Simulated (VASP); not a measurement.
# PtSe2 (R3m) in VASP: settings compared

The runs below take PtSe2 through single point, with PBE, r2SCAN.

Program: VASP 6.6.1. These are calculated values, not measurements. Logs are shortened: lines on timing, memory, paths and dates and some standing lists are left out, and cuts for length are marked.

**1. The cell of the first run**

It takes space group R3m (No. 160, trigonal). Conventional cell: a = 3.641 Å, b = 3.641 Å, c = 16.454 Å, α = 90.00°, β = 90.00°, γ = 120.00°. Within 3.4 Å of Pt (site symmetry 3m) lie 6 Se at 2.54 to 2.57 Å. Se (site symmetry 3m) has 3 Pt at 2.57 Å and 4 Se at 2.90 to 3.33 Å within 3.4 Å. Within 3.4 Å of Se (site symmetry 3m) lie 3 Pt at 2.54 Å and 4 Se at 2.90 to 3.33 Å.

**2. Single point, PBE**

INCAR reads:

```
SYSTEM = PtSe2
PREC = Accurate
ENCUT = 500
EDIFF = 1E-6
ISMEAR = -1
SIGMA = 0.02
LREAL = .False.
LASPH = .True.
NELM = 120
ALGO = Normal
ISIF = 2
LWAVE = .False.
LCHARG = .False.
GGA = PE
NBANDS = 18
GGA_COMPAT = .False.
```

KPOINTS reads:

```
Automatic mesh
0
Gamma
  6 6 6
  0 0 0
```

POSCAR reads:

```
PtSe2
1.0
    1.8204971909      1.0510645433      5.4845021713
   -1.8204971909      1.0510645433      5.4845021713
    0.0000000000     -2.1021290863      5.4845021714
Pt Se
1 2
Direct
   -0.0007636744     -0.0007636744     -0.0007636744
    0.4219829426      0.4219829426      0.4219829426
    0.2454473985      0.2454473985      0.2454473985
```

Potentials or basis: VASP PAW PBE potentials, release 64 (Pt, Se).

The run is started by

```bash
cat potpaw_PBE.64/Pt/POTCAR potpaw_PBE.64/Se/POTCAR > POTCAR
mpirun -np 1 vasp_std > vasp.out
```

OUTCAR:

```text
SYSTEM = PtSe2
   PREC = Accurate
   ENCUT = 500
   EDIFF = 1E-6
   ISMEAR = -1
   LREAL = .False.
   LASPH = .True.
   NELM = 120
   ISIF = 2
   GGA = PE

 ion  position               nearest neighbor table
   1  0.999  0.999  0.999-   3 2.54   3 2.54   3 2.54   2 2.57   2 2.57   2 2.57
   2  0.422  0.422  0.422-   1 2.57   1 2.57   1 2.57
   3  0.245  0.245  0.245-   1 2.54   1 2.54   1 2.54

  LATTYP: Found a trigonal (rhomboedric) cell.
 ALAT       =     5.8735603141
 COS(alpha) =     0.8078647028

  Lattice vectors:

 A1 = (   1.8204971909,   1.0510645433,   5.4845021713)
 A2 = (  -1.8204971909,   1.0510645433,   5.4845021713)
 A3 = (   0.0000000000,  -2.1021290863,   5.4845021714)

Analysis of symmetry for initial positions (statically):
=====================================================================
 Subroutine PRICEL returns:
 Original cell was already a primitive cell.

 Routine SETGRP: Setting up the symmetry group for a
 trigonal (rhombohedral) supercell.

 Subroutine GETGRP returns: Found  6 space group operations
 (whereof  6 operations were pure point group operations)
 out of a pool of 12 trial point group operations.

The static configuration has the point symmetry C_3v.

Analysis of symmetry for dynamics (positions and initial velocities):
=====================================================================
 Subroutine PRICEL returns:
 Original cell was already a primitive cell.

 Routine SETGRP: Setting up the symmetry group for a
 trigonal (rhombohedral) supercell.

 Subroutine GETGRP returns: Found  6 space group operations
 (whereof  6 operations were pure point group operations)
 out of a pool of 12 trial point group operations.

The dynamic configuration has the point symmetry C_3v.

 Subroutine INISYM returns: Found  6 space group operations
 (whereof  6 operations are pure point group operations),
 and found     1 'primitive' translations

----------------------------------------------------------------------------------------

                                     Primitive cell

  volume of cell :      62.9663

  direct lattice vectors                    reciprocal lattice vectors
     1.820497191  1.051064543  5.484502171     0.274650245  0.158569393  0.060777318
    -1.820497191  1.051064543  5.484502171    -0.274650245  0.158569393  0.060777318
     0.000000000 -2.102129086  5.484502171     0.000000000 -0.317138786  0.060777318

  length of vectors
     5.873560314  5.873560314  5.873560314     0.322910037  0.322910037  0.322910037

  position of ions in fractional coordinates (direct lattice)
     0.999236326  0.999236326  0.999236326
     0.421982943  0.421982943  0.421982943
     0.245447398  0.245447398  0.245447398

  ion indices of the primitive-cell ions
   primitive index   ion index
                 1           1
                 2           2
                 3           3

----------------------------------------------------------------------------------------

 KPOINTS: Automatic mesh

Automatic generation of k-mesh.
 Grid dimensions read from file:
 generate k-points for:    6    6    6

 Generating k-lattice:

  Cartesian coordinates                     Fractional coordinates (reciprocal lattice)
     0.045775041  0.026428232  0.010129553     0.166666667 -0.000000000  0.000000000
    -0.045775041  0.026428232  0.010129553    -0.000000000  0.166666667  0.000000000
     0.000000000 -0.052856464  0.010129553     0.000000000  0.000000000  0.166666667

  Length of vectors
     0.053818340  0.053818340  0.053818340

  Shift w.r.t. Gamma in fractional coordinates (k-lattice)
     0.000000000  0.000000000  0.000000000

 Subroutine IBZKPT returns following result:
 ===========================================

 Found     32 irreducible k-points:

 Following reciprocal coordinates:
            Coordinates               Weight
  0.000000  0.000000  0.000000      1.000000
  0.166667 -0.000000 -0.000000      6.000000
  0.333333  0.000000  0.000000      6.000000
  0.500000 -0.000000  0.000000      3.000000
  0.166667  0.166667 -0.000000      6.000000
  0.333333  0.166667 -0.000000     12.000000
[... 16 lines left out ...]
  0.500000  0.500000  0.166667      6.000000
 -0.333333  0.500000  0.166667     12.000000
 [... further k-points ...]
   k-points           NKPTS =     32   k-points in BZ     NKDIM =     32   number of bands    NBANDS=     18
   number of dos      NEDOS =    301   number of ions     NIONS =      3
   total plane-waves  NPLWV = 110592
   dimension x,y,z NGX =    48 NGY =   48 NGZ =   48
   dimension x,y,z NGXF=    96 NGYF=   96 NGZF=   96
   ions per type =               1   2
   NGX,Y,Z   is equivalent  to a cutoff of  13.59, 13.59, 13.59 a.u.
   NGXF,Y,Z  is equivalent  to a cutoff of  27.17, 27.17, 27.17 a.u.
 SYSTEM =  PtSe2
   PREC   = accura    normal or accurate (medium, high low for compatibility)
   ISTART =      0    job   : 0-new  1-cont  2-samecut
   ICHARG =      2    charge: 1-file 2-atom 10-const
   ISPIN  =      1    spin polarized calculation?
   LNONCOLLINEAR =      F non collinear calculations
   LSORBIT =      F    spin-orbit coupling
   LASPH  =      T    aspherical Exc in radial PAW
   ENCUT  =  500.0 eV  36.75 Ry    6.06 a.u.  10.71 10.71 10.71*2*pi/ulx,y,z
   NELM   =    120;   NELMIN=  2; NELMDL= -5     # of ELM steps
   EDIFF  = 0.1E-05   stopping-criterion for ELM
   LREAL  =      F    real-space projection
   EDIFFG = 0.1E-04   stopping-criterion for IOM
   NSW    =      0    number of steps for IOM
   IBRION =     -1    ionic relax: 0-MD 1-quasi-New 2-CG
   NFREE  =      0    steps in history (QN), initial steepest desc. (CG)
   ISIF   =      2    stress and relaxation
   ISYM   =      2    0-nonsym 1-usesym 2-fastsym
   POTIM  = 0.5000    time-step for ionic-motion
   TEBEG  =    0.0;   TEEND  =   0.0 temperature during run
   PSTRESS=    0.0 pullay stress
   NELECT =      22.0000    total number of electrons
   NUPDOWN=      -1.0000    fix difference up-down
   EMIN   =  10.00;   EMAX   =-10.00  energy-range for DOS
   EFERMI =   0.00;   METHOD = LEGACY
   ISMEAR =    -1;   SIGMA  =   0.02  broadening in eV -4-tet -1-fermi 0-gaus
   EFERMI_NEDOS =   21; number of points for ismear=-14 and -15
   IALGO  =     38    algorithm
   IMIX   =      4    mixing-type and parameters
     AMIX     =   0.40;   BMIX     =  1.00
     AMIX_MAG =   1.60;   BMIX_MAG =  1.00
  volume/ion in A,a.u.               =      20.99       141.64
  Fermi-wavevector in a.u.,A,eV,Ry     =   1.153045  2.178940 18.089134  1.329514
  Thomas-Fermi vector in A             =   2.289692
   LORBIT       =      0    0 simple, 1 ext, 2 COOP (PROOUT), +10 PAW based schemes
   GGA     = PE    functional components
   LHFCALC =     F    Hartree Fock is set to
   AEXX    =    0.0000 exact exchange contribution
   IVDW    =     0    specifies the selected vdW correction
   LEPSILON=     F    determine dielectric tensor
   LRPA    =     F    only Hartree local field effects (RPA)
 non-spin polarized calculation
  energy-cutoff  :      500.00
  volume of cell :       62.97
 maximum number of plane-waves:      1633
 NGX is ok and might be reduce to    48

 number of electron      22.0000000 magnetization

 Free energy of the ion-electron system (eV)
  ---------------------------------------------------
  ext. energy  EPLUGINS =         0.00000000
  ---------------------------------------------------
  free energy    TOTEN  =       -13.06870084 eV

  energy without entropy =      -13.06620503  energy(sigma->0) =      -13.06745293

 E-fermi :   6.1157     XC(G=0): -10.5236

 val. band max:        6.1066505244   @ k =   0.5000   0.5000   0.1667
 cond. band min:       6.1963794307   @ k =  -0.3333   0.3333   0.1667
 fundamental gap:      0.0897289063
 Fermi energy:         6.1157302194

 k-point     1 :       0.0000    0.0000    0.0000
  band No.  band energies     occupation
      1      -9.5010      2.00000
      2      -6.9978      2.00000
      3      -1.3373      2.00000
      4       1.0318      2.00000
      5       1.0318      2.00000
      6       1.6790      2.00000
[... 10 lines left out ...]
     17      14.0052      0.00000
     18      15.7774      0.00000

 k-point     2 :       0.1667   -0.0000   -0.0000
  band No.  band energies     occupation
      1      -9.2373      2.00000
      2      -6.9708      2.00000
      3      -1.0022      2.00000
      4       0.6420      2.00000
      5       1.2771      2.00000
      6       1.4479      2.00000
[... 10 lines left out ...]
     17      14.6617      0.00000
     18      14.7365      0.00000

 k-point     3 :       0.3333    0.0000    0.0000
  band No.  band energies     occupation
      1      -8.6180      2.00000
      2      -6.9175      2.00000
      3      -0.6840      2.00000
      4       0.1328      2.00000
      5       0.9807      2.00000
      6       1.3479      2.00000
[... 10 lines left out ...]
     17      15.8142      0.00000
     18      15.8411      0.00000

 k-point     4 :       0.5000   -0.0000    0.0000
  band No.  band energies     occupation
      1      -8.2345      2.00000
      2      -6.9028      2.00000
      3      -0.9846      2.00000
      4       0.0573      2.00000
      5       0.7925      2.00000
      6       1.1977      2.00000
[... 375 lines left out ...]
      4       0.2084      2.00000
      5       0.7208      2.00000
      6       1.6762      2.00000
[... 10 lines left out ...]
     17      14.3391      0.00000
     18      15.6038      0.00000

 k-point    23 :       0.5000    0.5000    0.1667
  band No.  band energies     occupation
      1      -8.2893      2.00000
      2      -7.4440      2.00000
      3      -0.2938      2.00000
      4       0.4591      2.00000
      5       1.1528      2.00000
      6       1.2560      2.00000
[... 10 lines left out ...]
     17      14.0831      0.00000
     18      15.0861      0.00000

 k-point    24 :      -0.3333    0.5000    0.1667
  band No.  band energies     occupation
      1      -8.0128      2.00000
      2      -7.2471      2.00000
      3      -0.4631      2.00000
      4       0.1903      2.00000
      5       1.0104      2.00000
      6       1.3607      2.00000
[... 10 lines left out ...]
     17      14.2311      0.00000
     18      15.4445      0.00000

 [... further k-points ...]
[... 5 lines left out ...]
  --------------------------------------------------------------------------------------
  -------------------------------------------------------------------------------------
  Total        1.4429986      1.4429986      1.3216101      0.0000000     -0.0000000     -0.0000000
  in kB       36.7171228     36.7171228     33.6283902      0.0000000     -0.0000000     -0.0000000
  external PRESSURE =      35.6875453 kB  Pullay stress =       0.0000000 kB

 VOLUME and BASIS-vectors are now :
 -----------------------------------------------------------------------------
  energy-cutoff  :      500.00
  volume of cell :       62.97
      direct lattice vectors                 reciprocal lattice vectors
     1.820497191  1.051064543  5.484502171     0.274650245  0.158569393  0.060777318
    -1.820497191  1.051064543  5.484502171    -0.274650245  0.158569393  0.060777318
     0.000000000 -2.102129086  5.484502171     0.000000000 -0.317138786  0.060777318

 POSITION                                       TOTAL-FORCE (eV/Angst)
 -----------------------------------------------------------------------------------
      0.00000      0.00000     16.44094         0.000000      0.000000      0.017666
      0.00000      0.00000      6.94310         0.000000      0.000000      0.306509
      0.00000      0.00000      4.03847         0.000000     -0.000000     -0.324175
 -----------------------------------------------------------------------------------
    total drift:                                0.000000     -0.000000     -0.000365

  FREE ENERGIE OF THE ION-ELECTRON SYSTEM (eV)
  ---------------------------------------------------
  free  energy   TOTEN  =       -13.0687008365 eV

  energy  without entropy=      -13.0662050308  energy(sigma->0) =      -13.06745293
```

Wall time 56 s (1 thread of Intel Xeon 8481C, shared host); peak memory 0.32 GiB.

Results:

```
Free energy            : -13.0687 eV
Pressure               : 3.6 GPa
Largest force          : 0.324 eV/Å
Band gap on the k mesh : zero (bands 11 and 12 overlap by 0.73 eV)
```

Forces on the atoms (eV/Å):
```
Pt   0.000  0.000  0.018
Se   0.000  0.000  0.307
Se   0.000  0.000 -0.324
```

Stress tensor (GPa, compression positive):
```
3.67 0.00 0.00
0.00 3.67 0.00
0.00 0.00 3.36
```

Caveat: the cell stands under pressure; spin-orbit coupling is left out, which moves the levels of the heavy elements.

[end of part 1 of 2]

The gap in the log of VASP goes by the Fermi energy; the results here count the filled bands.